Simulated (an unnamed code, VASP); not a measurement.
## Two plane-wave programs on Al4Sb3N

The input INCAR:

```
PREC = Accurate ; ENCUT = 600
EDIFF = 1E-6 ; ISMEAR = -1
SIGMA = 0.02 ; LREAL = False
LASPH = True ; NELM = 120
ALGO = Normal ; ISIF = 2
LWAVE = False ; LCHARG = False
GGA = PE ; NBANDS = 26
GGA_COMPAT = False
```

The input KPOINTS:

```
Automatic mesh
0
Gamma
  4 6 4
```

The input POSCAR:

```
Al4Sb3N
1.0
    6.5995530931      0.0000000000     -0.0353281182
    0.0000000000      3.9771680022      0.0000000000
   -0.0376033744      0.0000000000      7.1179800500
N Sb Al
1 3 4
Direct
   -0.0033758541      0.0000000000      0.3395038202
   -0.0018391758      0.5000000000      0.8390994905
    0.4965468449      0.5000000000      0.1882492237
    0.5102052378      0.0000000000      0.6358414822
    0.2845025245      0.0000000000      0.3314046884
    0.3943678283      0.5000000000      0.8387046051
    0.9122355703      0.5000000000      0.2310735777
    0.9073570241      0.0000000000      0.5961231121
```

Input for the unnamed code:

```yaml
crystal:
  lattice:
    - [6.5995530931, 0.0, -0.0353281182]
    - [0.0, 3.9771680022, 0.0]
    - [-0.0376033744, 0.0, 7.11798005]
  atoms:
    - { symbol: "N", position: [-0.0033758541, 0.0, 0.3395038202] }
    - { symbol: Sb, position: [-0.0018391758, 0.5, 0.8390994905] }
    - { symbol: Sb, position: [0.4965468449, 0.5, 0.1882492237] }
    - { symbol: Sb, position: [0.5102052378, 0.0, 0.6358414822] }
    - { symbol: Al, position: [0.2845025245, 0.0, 0.3314046884] }
    - { symbol: Al, position: [0.3943678283, 0.5, 0.8387046051] }
    - { symbol: Al, position: [0.9122355703, 0.5, 0.2310735777] }
    - { symbol: Al, position: [0.9073570241, 0.0, 0.5961231121] }
kpoints:
  mp_grid: { grid: [4, 6, 4] }
  band_path:
    path:
      - [0.0, 0.0, 0.0]
      - [0.0, 0.5, 0.0]
      - [2.843390654819e-19, 0.5, 0.5]
      - [2.843390654819e-19, 0.0, 0.5]
      - [0.0, 0.0, 0.0]
      - [-0.5, 0.0, 0.5]
      - [-0.5, 0.5, 0.5]
      - [0.0, 0.5, 0.0]
      - [-0.5, 0.5, -3.979098366126e-17]
      - [-0.5, 0.0, -3.979098366126e-17]
      - [0.0, 0.0, 0.0]
    npoints: 10
hamiltonian:
  xc: pbe
scf:
  occupations: { method: fermi_dirac, width: 0.02 }
  n_extra_bands: 6
output:
  forces: true
  stress: true
  eigenvalues: true
  write_density: true
  write_potential: true
  elf: true
  volumetric_format: npy
```

Alike in both runs: task single point; functional PBE; k mesh 4 × 6 × 4; occupations fermi-dirac, width 0.02 eV; no spin polarisation.

```csv
,VASP,unnamed code
version,VASP 6.6.1,unnamed code
potentials or method,"VASP PAW PBE potentials, release 64 (N, Sb, Al)","plane waves, PAW"
plane-wave cutoff (eV),600,420
valence electrons in the cell,32,62
```

|  | VASP | unnamed code | unnamed code less VASP |
| --- | --- | --- | --- |
| pressure (GPa) | 1.6 | 1.4 | -0.18 |
| traceless stress, the component that is largest in VASP (GPa) | -0.28 | -0.26 | +0.026 |
| rms of the force components (eV/Å) | 0.084 | 0.073 | -0.0108 |

Atom by atom the forces differ by 0.015 eV/Å (rms over components). VASP's potentials hold 32 valence electrons a cell and the unnamed code's 62, so a difference there can come from the potentials and not from the codes.

Spin-orbit coupling is off throughout.

Time and hardware:

|  | unnamed code | VASP |
| --- | --- | --- |
| wall time | 19 s | not given |
| run on | 4 threads | 1 core |
| processor | Arm Neoverse V1 | virtual AMD Turin |
| launch command | `dft run input.yaml --threads 4 --pin off --max-ram 6451MiB --backend cpu --events-out ev --progress --plain --runs-dir out` | `mpirun -np 1 vasp_std > vasp.out` |

Each run was timed once on a shared host, so it is rough. A run may also have computed things that aren't shown. The unnamed code was a development build. These times show the scale of the cost.
